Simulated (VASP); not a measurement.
# ZnSe (Fm-3m) in VASP: notebook

Aim: see how the results for ZnSe move with the level of theory and the settings. Levels: r2SCAN, PBE. Tasks: single point.

Everything below comes from runs of VASP 6.6.1. Logs are shortened: lines on timing, memory, paths and dates and some standing lists are left out, and cuts for length are marked.

**1. The cell of the first run**

It takes space group Fm-3m (No. 225, cubic). Conventional cell: a = 5.318 Å, b = 5.318 Å, c = 5.318 Å, α = 90.00°, β = 90.00°, γ = 90.00°. Zn (site symmetry m-3m) has 6 Se at 2.66 Å within 3.5 Å. Se (site symmetry m-3m) has 6 Zn at 2.66 Å within 3.5 Å.

**2. Single point, r2SCAN**

The input, POSCAR:

```
ZnSe
1.0
    0.0000000000      2.6587577905      2.6587577905
    2.6587577905      0.0000000000      2.6587577905
    2.6587577905      2.6587577905      0.0000000000
Zn Se
1 1
Direct
    0.0000000000      0.0000000000      0.0000000000
    0.5000000000      0.5000000000      0.5000000000
```

The input, INCAR.step1:

```
SYSTEM = ZnSe
  PREC = Accurate
  ENCUT = 550
  ISMEAR = -1
  SIGMA = 0.02
  LREAL = .FALSE.
  LASPH = .TRUE.
  NELM = 120
  NBANDS = 16
  GGA = PE
  ALGO = Normal
  EDIFF = 1E-5
  LWAVE = .TRUE.
  LCHARG = .FALSE.
  GGA_COMPAT = .FALSE.
```

The input, INCAR.step2:

```
SYSTEM = ZnSe
  PREC = Accurate
  ENCUT = 550
  EDIFF = 1E-6
  ISMEAR = -1
  SIGMA = 0.02
  LREAL = .FALSE.
  LASPH = .TRUE.
  NELM = 120
  ALGO = Normal
  ISIF = 2
  LWAVE = .FALSE.
  LCHARG = .FALSE.
  METAGGA = R2SCAN
  LMIXTAU = .TRUE.
  NBANDS = 16
  ISTART = 1
  GGA_COMPAT = .FALSE.
```

The input, KPOINTS:

```
regular mesh
0
G
  6 6 6
  0 0 0
```

Potentials or basis: VASP PAW PBE potentials, release 64 (Zn, Se).

The run is started by

```bash
$ cat potpaw_PBE.64/Zn/POTCAR potpaw_PBE.64/Se/POTCAR > POTCAR
$ cp INCAR.step1 INCAR
$ mpirun -np 1 vasp_std > vasp.out
$ cp INCAR.step2 INCAR
$ mpirun -np 1 vasp_std > vasp.out
```

OUTCAR:

```text
SYSTEM = ZnSe
   PREC = Accurate
   ENCUT = 550
   EDIFF = 1E-6
   ISMEAR = -1
   LREAL = .FALSE.
   LASPH = .TRUE.
   NELM = 120
   ISIF = 2
   METAGGA = R2SCAN
   ISTART = 1

 ion  position               nearest neighbor table
   1  0.000  0.000  0.000-   2 2.66   2 2.66   2 2.66   2 2.66   2 2.66   2 2.66
   2  0.500  0.500  0.500-   1 2.66   1 2.66   1 2.66   1 2.66   1 2.66   1 2.66

  LATTYP: Found a face centered cubic cell.
 ALAT       =     5.3175155810

  Lattice vectors:

 A1 = (   0.0000000000,   2.6587577905,   2.6587577905)
 A2 = (   2.6587577905,   0.0000000000,   2.6587577905)
 A3 = (   2.6587577905,   2.6587577905,   0.0000000000)

Analysis of symmetry for initial positions (statically):
=====================================================================
 Subroutine PRICEL returns:
 Original cell was already a primitive cell.

 Routine SETGRP: Setting up the symmetry group for a
 face centered cubic supercell.

 Subroutine GETGRP returns: Found 48 space group operations
 (whereof 48 operations were pure point group operations)
 out of a pool of 48 trial point group operations.

The static configuration has the point symmetry O_h .

Analysis of symmetry for dynamics (positions and initial velocities):
=====================================================================
 Subroutine PRICEL returns:
 Original cell was already a primitive cell.

 Routine SETGRP: Setting up the symmetry group for a
 face centered cubic supercell.

 Subroutine GETGRP returns: Found 48 space group operations
 (whereof 48 operations were pure point group operations)
 out of a pool of 48 trial point group operations.

The dynamic configuration has the point symmetry O_h .

 Subroutine INISYM returns: Found 48 space group operations
 (whereof 48 operations are pure point group operations),
 and found     1 'primitive' translations

----------------------------------------------------------------------------------------

                                     Primitive cell

  volume of cell :      37.5895

  direct lattice vectors                    reciprocal lattice vectors
     0.000000000  2.658757791  2.658757791    -0.188057747  0.188057747  0.188057747
     2.658757791  0.000000000  2.658757791     0.188057747 -0.188057747  0.188057747
     2.658757791  2.658757791  0.000000000     0.188057747  0.188057747 -0.188057747

  length of vectors
     3.760051326  3.760051326  3.760051326     0.325725573  0.325725573  0.325725573

  position of ions in fractional coordinates (direct lattice)
     0.000000000  0.000000000  0.000000000
     0.500000000  0.500000000  0.500000000

  ion indices of the primitive-cell ions
   primitive index   ion index
                 1           1
                 2           2

----------------------------------------------------------------------------------------

 KPOINTS: regular mesh

Automatic generation of k-mesh.
 Grid dimensions read from file:
 generate k-points for:    6    6    6

 Generating k-lattice:

  Cartesian coordinates                     Fractional coordinates (reciprocal lattice)
    -0.031342958  0.031342958  0.031342958     0.166666667  0.000000000  0.000000000
     0.031342958 -0.031342958  0.031342958     0.000000000  0.166666667  0.000000000
     0.031342958  0.031342958 -0.031342958     0.000000000  0.000000000  0.166666667

  Length of vectors
     0.054287595  0.054287595  0.054287595

  Shift w.r.t. Gamma in fractional coordinates (k-lattice)
     0.000000000  0.000000000  0.000000000

 Subroutine IBZKPT returns following result:
 ===========================================

 Found     16 irreducible k-points:

 Following reciprocal coordinates:
            Coordinates               Weight
  0.000000  0.000000  0.000000      1.000000
  0.166667  0.000000  0.000000      8.000000
  0.333333  0.000000  0.000000      8.000000
  0.500000  0.000000  0.000000      4.000000
  0.166667  0.166667  0.000000      6.000000
  0.333333  0.166667  0.000000     24.000000
[... 8 lines left out ...]
 -0.333333  0.333333  0.166667     24.000000
 -0.333333  0.500000  0.166667     12.000000
   k-points           NKPTS =     16   k-points in BZ     NKDIM =     16   number of bands    NBANDS=     16
   number of dos      NEDOS =    301   number of ions     NIONS =      2
   total plane-waves  NPLWV =  27000
   dimension x,y,z NGX =    30 NGY =   30 NGZ =   30
   dimension x,y,z NGXF=    60 NGYF=   60 NGZF=   60
   ions per type =               1   1
   NGX,Y,Z   is equivalent  to a cutoff of  13.26, 13.26, 13.26 a.u.
   NGXF,Y,Z  is equivalent  to a cutoff of  26.53, 26.53, 26.53 a.u.
 SYSTEM =  ZnSe
   PREC   = accura    normal or accurate (medium, high low for compatibility)
   ISTART =      1    job   : 0-new  1-cont  2-samecut
   ICHARG =      0    charge: 1-file 2-atom 10-const
   ISPIN  =      1    spin polarized calculation?
   LNONCOLLINEAR =      F non collinear calculations
   LSORBIT =      F    spin-orbit coupling
   LASPH  =      T    aspherical Exc in radial PAW
   ENCUT  =  550.0 eV  40.42 Ry    6.36 a.u.   7.19  7.19  7.19*2*pi/ulx,y,z
   NELM   =    120;   NELMIN=  2; NELMDL=  0     # of ELM steps
   EDIFF  = 0.1E-05   stopping-criterion for ELM
   LREAL  =      F    real-space projection
   EDIFFG = 0.1E-04   stopping-criterion for IOM
   NSW    =      0    number of steps for IOM
   IBRION =     -1    ionic relax: 0-MD 1-quasi-New 2-CG
   NFREE  =      0    steps in history (QN), initial steepest desc. (CG)
   ISIF   =      2    stress and relaxation
   ISYM   =      2    0-nonsym 1-usesym 2-fastsym
   POTIM  = 0.5000    time-step for ionic-motion
   TEBEG  =    0.0;   TEEND  =   0.0 temperature during run
   PSTRESS=    0.0 pullay stress
   NELECT =      18.0000    total number of electrons
   NUPDOWN=      -1.0000    fix difference up-down
   EMIN   =  10.00;   EMAX   =-10.00  energy-range for DOS
   EFERMI =   0.00;   METHOD = LEGACY
   ISMEAR =    -1;   SIGMA  =   0.02  broadening in eV -4-tet -1-fermi 0-gaus
   EFERMI_NEDOS =   21; number of points for ismear=-14 and -15
   IALGO  =     38    algorithm
   IMIX   =      4    mixing-type and parameters
     AMIX     =   0.40;   BMIX     =  1.00
     AMIX_MAG =   1.60;   BMIX_MAG =  1.00
  volume/ion in A,a.u.               =      18.79       126.83
[... 48 lines left out ...]
      2      -3.8241      2.00000
      3      -3.8241      2.00000
      4      -3.7530      2.00000
      5      -3.6958      2.00000
      6      -3.6958      2.00000
[... 8 lines left out ...]
     15      13.3303      0.00000
     16      13.5529      0.00000

 k-point     3 :       0.3333    0.0000    0.0000
  band No.  band energies     occupation
      1     -10.3189      2.00000
      2      -3.9571      2.00000
      3      -3.9571      2.00000
      4      -3.9464      2.00000
      5      -3.6383      2.00000
      6      -3.6383      2.00000
[... 8 lines left out ...]
     15      15.4809      0.00000
     16      15.4809      0.00000

 k-point     4 :       0.5000    0.0000    0.0000
  band No.  band energies     occupation
      1      -9.8408      2.00000
      2      -4.2915      2.00000
      3      -4.0220      2.00000
      4      -4.0220      2.00000
      5      -3.6090      2.00000
      6      -3.6090      2.00000
[... 8 lines left out ...]
     15      18.0492      0.00000
     16      18.0492      0.00000

 k-point     5 :       0.1667    0.1667    0.0000
  band No.  band energies     occupation
      1     -10.9513      2.00000
      2      -3.9113      2.00000
      3      -3.7454      2.00000
      4      -3.7431      2.00000
      5      -3.6994      2.00000
      6      -3.6994      2.00000
[... 8 lines left out ...]
     15      15.7997      0.00000
     16      15.7997      0.00000

 k-point     6 :       0.3333    0.1667    0.0000
  band No.  band energies     occupation
      1     -10.3901      2.00000
      2      -4.0190      2.00000
      3      -3.8248      2.00000
      4      -3.7948      2.00000
      5      -3.6619      2.00000
      6      -3.6343      2.00000
[... 8 lines left out ...]
     15      16.6023      0.00000
     16      16.7372      0.00000

 k-point     7 :       0.5000    0.1667    0.0000
  band No.  band energies     occupation
      1      -9.8020      2.00000
      2      -4.0685      2.00000
      3      -3.9504      2.00000
      4      -3.9285      2.00000
      5      -3.6142      2.00000
      6      -3.6017      2.00000
[... 8 lines left out ...]
     15      18.2464      0.00000
     16      18.2831      0.00000

 k-point     8 :      -0.3333    0.1667    0.0000
  band No.  band energies     occupation
      1      -9.9450      2.00000
      2      -4.0968      2.00000
      3      -3.9954      2.00000
      4      -3.8370      2.00000
      5      -3.6291      2.00000
      6      -3.6007      2.00000
[... 8 lines left out ...]
     15      15.4795      0.00000
     16      18.1492      0.00000

 k-point     9 :      -0.1667    0.1667    0.0000
  band No.  band energies     occupation
      1     -10.6074      2.00000
      2      -3.9321      2.00000
      3      -3.9171      2.00000
      4      -3.7680      2.00000
      5      -3.6768      2.00000
      6      -3.6447      2.00000
[... 8 lines left out ...]
     15      15.4032      0.00000
     16      16.4574      0.00000

 k-point    10 :       0.3333    0.3333    0.0000
  band No.  band energies     occupation
      1     -10.1026      2.00000
      2      -3.9349      2.00000
      3      -3.7951      2.00000
      4      -3.7116      2.00000
      5      -3.6249      2.00000
      6      -3.6249      2.00000
[... 8 lines left out ...]
     15      17.3421      0.00000
     16      19.7384      0.00000

 k-point    11 :       0.5000    0.3333    0.0000
  band No.  band energies     occupation
      1      -9.7034      2.00000
      2      -3.8211      2.00000
      3      -3.7868      2.00000
      4      -3.7221      2.00000
      5      -3.5837      2.00000
      6      -3.5149      2.00000
[... 8 lines left out ...]
     15      19.1668      0.00000
     16      20.0462      0.00000

 k-point    12 :      -0.3333    0.3333    0.0000
  band No.  band energies     occupation
      1      -9.6152      2.00000
      2      -3.9465      2.00000
      3      -3.9214      2.00000
      4      -3.7430      2.00000
      5      -3.6001      2.00000
      6      -3.5169      2.00000
[... 8 lines left out ...]
     15      16.3966      0.00000
     16      18.8390      0.00000

 k-point    13 :       0.5000    0.5000    0.0000
  band No.  band energies     occupation
      1      -9.6434      2.00000
      2      -3.8203      2.00000
      3      -3.6959      2.00000
      4      -3.5674      2.00000
      5      -3.5674      2.00000
      6      -3.2402      2.00000
[... 8 lines left out ...]
     15      18.5610      0.00000
     16      20.3968      0.00000

 k-point    14 :       0.5000    0.3333    0.1667
  band No.  band energies     occupation
      1      -9.8985      2.00000
      2      -3.9783      2.00000
      3      -3.8978      2.00000
      4      -3.7925      2.00000
      5      -3.6185      2.00000
      6      -3.5792      2.00000
[... 8 lines left out ...]
     15      18.2988      0.00000
     16      18.6033      0.00000

 k-point    15 :      -0.3333    0.3333    0.1667
  band No.  band energies     occupation
      1      -9.6150      2.00000
      2      -3.9757      2.00000
      3      -3.8369      2.00000
      4      -3.8012      2.00000
      5      -3.5898      2.00000
      6      -3.5154      2.00000
[... 8 lines left out ...]
     15      16.1222      0.00000
     16      19.7907      0.00000

 k-point    16 :      -0.3333    0.5000    0.1667
  band No.  band energies     occupation
      1      -9.5626      2.00000
      2      -3.8628      2.00000
      3      -3.8029      2.00000
      4      -3.6981      2.00000
      5      -3.5673      2.00000
      6      -3.3226      2.00000
[... 8 lines left out ...]
     15      18.1881      0.00000
     16      20.4730      0.00000

------------------------ aborting loop because EDIFF is reached ----------------------------------------

  FORCE on cell =-STRESS in cart. coord.  units (eV):
  Direction    XX          YY          ZZ          XY          YZ          ZX
  --------------------------------------------------------------------------------------
  -------------------------------------------------------------------------------------
  Total        0.0391080      0.0391080      0.0391080     -0.0000000      0.0000000     -0.0000000
  in kB        1.6669027      1.6669027      1.6669027     -0.0000000      0.0000000     -0.0000000
  external PRESSURE =       1.6669027 kB  Pullay stress =       0.0000000 kB

 VOLUME and BASIS-vectors are now :
 -----------------------------------------------------------------------------
  energy-cutoff  :      550.00
  volume of cell :       37.59
      direct lattice vectors                 reciprocal lattice vectors
     0.000000000  2.658757791  2.658757791    -0.188057747  0.188057747  0.188057747
     2.658757791  0.000000000  2.658757791     0.188057747 -0.188057747  0.188057747
     2.658757791  2.658757791  0.000000000     0.188057747  0.188057747 -0.188057747

 POSITION                                       TOTAL-FORCE (eV/Angst)
 -----------------------------------------------------------------------------------
      0.00000      0.00000      0.00000         0.000000      0.000000     -0.000000
      2.65876      2.65876      2.65876        -0.000000     -0.000000      0.000000
 -----------------------------------------------------------------------------------
    total drift:                               -0.000000      0.000000      0.000000

  FREE ENERGIE OF THE ION-ELECTRON SYSTEM (eV)
  ---------------------------------------------------
  free  energy   TOTEN  =       -24.2619036053 eV

  energy  without entropy=      -24.2606526835  energy(sigma->0) =      -24.26127814
```

It took 49 s on 1 thread of AMD EPYC 7R43 (Zen 3), shared host; peak memory 0.14 GiB.

Results:

| Property | Result |
| --- | --- |
| Free energy | -24.2619 eV |
| Pressure | 0.2 GPa |
| Band gap on the k mesh | zero (bands 9 and 10 overlap by 0.66 eV) |

Caveat: the structure was generated, so it needn't be the stable form of ZnSe; semilocal functionals underestimate gaps, and a narrow one can read as zero; the PAW data sets were made with another functional, which shifts forces and pressure a little.

**3. Single point, PBE**

The input, INCAR:

```
  ALGO = Normal
  EDIFF = 1E-6
  ENCUT = 500
  GGA = PE
  GGA_COMPAT = False
  ISIF = 2
  ISMEAR = -1
  LASPH = True
  LCHARG = False
  LREAL = False
  LWAVE = False
  NBANDS = 16
  NELM = 120
  PREC = Accurate
  SIGMA = 0.02
```

The input, KPOINTS:

```
k-points
0
Gamma
  8 8 8
```

POSCAR is that of step 2.

Potentials or basis: VASP PAW PBE potentials, release 64 (Zn, Se).

The run is started by

```bash
$ cat potpaw_PBE.64/Zn/POTCAR potpaw_PBE.64/Se/POTCAR > POTCAR
$ mpirun -np 1 vasp_std > vasp.out
```

It took 13 s on 1 thread of AMD EPYC 7R43 (Zen 3), shared host; peak memory 0.12 GiB.

It converged, with:

```
Free energy            : -5.4026 eV
Pressure               : 2.3 GPa
Band gap on the k mesh : zero (bands 9 and 10 overlap by 1.05 eV)
```

Levels at points of the mesh, in eV from the Fermi level:
| k point | band 5 | band 6 | band 7 | band 8 | band 9 | band 10 | band 11 | band 12 | band 13 | band 14 |
| --- | --- | --- | --- | --- | --- | --- | --- | --- | --- | --- |
| (0.00, 0.00, 0.00) | -6.66 | -6.66 | -0.51 | -0.51 | -0.51 | 0.84 | 8.56 | 8.56 | 8.56 | 9.92 |
| (0.50, 0.00, 0.00) | -6.54 | -6.54 | -5.74 | -0.14 | -0.14 | 3.27 | 4.94 | 4.94 | 6.36 | 12.51 |
| (0.50, 0.50, 0.00) | -6.50 | -6.18 | -5.20 | -2.54 | -2.54 | -1.06 | 4.90 | 11.39 | 11.39 | 11.79 |

Caveat: the structure was generated, so it needn't be the stable form of ZnSe.

**4. Single point, r2SCAN**

POSCAR is that of step 3.

The input, INCAR.step1:

```
PREC = Accurate
ENCUT = 550
ISMEAR = -1
SIGMA = 0.02
LREAL = F
LASPH = T
NELM = 120
NBANDS = 16
GGA = PE
ALGO = Normal
EDIFF = 1E-5
LWAVE = T
LCHARG = F
GGA_COMPAT = F
```

The input, INCAR.step2:

```
PREC = Accurate
ENCUT = 550
EDIFF = 1E-6
ISMEAR = -1
SIGMA = 0.02
LREAL = F
LASPH = T
NELM = 120
ALGO = Normal
ISIF = 2
LWAVE = F
LCHARG = F
METAGGA = R2SCAN
LMIXTAU = T
NBANDS = 16
ISTART = 1
GGA_COMPAT = F
```

The input, KPOINTS:

```
regular mesh
0
Gamma
  8 8 8
```

The run is started by

```bash
$ cat potpaw_PBE.64/Zn/POTCAR potpaw_PBE.64/Se/POTCAR > POTCAR
$ cp INCAR.step1 INCAR
$ mpirun -np 1 vasp_std > vasp.out
$ cp INCAR.step2 INCAR
$ mpirun -np 1 vasp_std > vasp.out
```

Run time: 88 s. Hardware: 1 thread of AMD EPYC 7R43 (Zen 3), shared host; peak memory 0.14 GiB.

It converged, with:

- Free energy: -24.2650 eV
- Pressure: 0.1 GPa
- Band gap on the k mesh: zero (bands 9 and 10 overlap by 0.65 eV)

Levels at points of the mesh, in eV from the Fermi level:
```tsv
k point	band 7	band 8	band 9	band 10	band 11	band 12
(0.00, 0.00, 0.00)	-0.55	-0.55	-0.55	1.50	9.08	9.08
(0.50, 0.00, 0.00)	-5.88	-0.18	-0.18	3.87	5.40	5.40
(0.50, 0.50, 0.00)	-5.31	-2.62	-2.62	-0.69	5.34	12.27
```

Caveat: the structure was generated, so it needn't be the stable form of ZnSe; semilocal functionals underestimate gaps, and a narrow one can read as zero; the PAW data sets were made with another functional, which shifts forces and pressure a little.

**5. Single point, PBE, non-collinear spin, zero start, spin-orbit coupling**

The input, INCAR:

```
SYSTEM = ZnSe
  PREC = Accurate
  ENCUT = 500
  EDIFF = 1E-6
  ISMEAR = -1
  SIGMA = 0.02
  LREAL = .False.
  LASPH = .True.
  NELM = 200
  ALGO = Normal
  ISIF = 2
  LWAVE = .False.
  LCHARG = .True.
  MAGMOM = 0 0 0 0 0 0
  LORBIT = 11
  LSORBIT = .True.
  GGA_COMPAT = .False.
  LORBMOM = .True.
  GGA = PE
  LVHAR = .True.
  NBANDS = 30
```

The input, KPOINTS:

```
Automatic mesh
0
Gamma
  6 6 6
  0 0 0
```

POSCAR is that of step 4.

The run is started by

```bash
$ cat potpaw_PBE.64/Zn/POTCAR potpaw_PBE.64/Se/POTCAR > POTCAR
$ mpirun -np 1 vasp_ncl > vasp.out
```

Wall time 34 s (1 thread of AMD EPYC 7R43 (Zen 3), shared host); peak memory 0.21 GiB.

The run converged. Its results:

| Quantity | Value |
| --- | --- |
| Free energy | -5.4190 eV |
| Pressure | 2.5 GPa |
| Net moment | 0.00 μB per cell |
| Valence electrons inside the program's atomic spheres | Zn 10.62; Se 3.87 |

Moments on the atoms (μB; x, y, z):
```
Zn  0.00 0.00 0.00
Se  0.00 0.00 0.00
```

Caveat: the structure was generated, so it needn't be the stable form of ZnSe.

**6. The runs side by side**

| level | spin | k mesh | cutoff (eV) | gap on the mesh (eV) | pressure (GPa) |
| --- | --- | --- | --- | --- | --- |
| r2SCAN | off | 6 × 6 × 6 | 550 | none | 0.2 |
| PBE | off | 8 × 8 × 8 | 500 | none | 2.3 |
| r2SCAN | off | 8 × 8 × 8 | 550 | none | 0.1 |
| PBE | non-collinear, zero start, SOC | 6 × 6 × 6 | 500 | - | 2.5 |

Alike in all rows: task single point; potentials or basis VASP PAW PBE potentials, release 64 (Zn, Se); cell as given; smearing fermi-dirac 0.02 eV.

The pressure there spans 0.1 GPa (r2SCAN) to 2.5 GPa (PBE); a positive pressure means that this level wants a larger cell, a negative one a smaller.

Caveats: the structure was generated, so it needn't be the stable form of ZnSe; semilocal functionals underestimate gaps, and a narrow one can read as zero (at least some runs); the PAW data sets were made with another functional, which shifts forces and pressure a little (at least some runs).

Total energies depend on the potentials used, so only differences within one code and one set of settings carry meaning.
